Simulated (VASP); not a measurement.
GaP, 2 atoms in the cell. It takes space group Imm2 (No. 44, orthorhombic). The conventional cell has a = 3.855 Å, b = 3.896 Å, c = 5.528 Å, α = 90.00°, β = 90.00°, γ = 90.00°. Ga (site symmetry mm2) has 4 P at 2.38 Å within 3.1 Å. P (site symmetry mm2) has 4 Ga at 2.38 Å within 3.1 Å.  This cell differs from its parent crystal: strained cell.

- Program: VASP 6.6.1
- Task: relaxation of the atoms
- Functional: PBE
- Potentials or basis: VASP PAW PBE potentials, release 64 (Ga_d, P)
- Cutoff: 450 eV
- k mesh: 8 × 8 × 8
- Occupations: gaussian, width 0.02 eV
- Spin: no spin polarisation
- Dipole correction: no
- Further INCAR settings: ALGO = Normal; EDIFF = 1e-07; IBRION = 2; EDIFFG = -0.002; NSW = 60

Potentials or basis: VASP PAW PBE potentials, release 64 (Ga_d, P).

Command:

```sh
$ cat potpaw_PBE.64/Ga_d/POTCAR potpaw_PBE.64/P/POTCAR > POTCAR
$ mpirun -np 1 vasp_std > vasp.out
```

Hardware: 1 thread of Oxide Virtual Turin-like Processor, with other jobs on the host.

Question: Estimate the wall time of this run.

Answer: Wall time 63 s on 1 thread of Oxide Virtual Turin-like Processor, with other jobs on the host, peak memory 0.15 GiB. Counts: scf iterations 18, k points 95, ion steps 2.
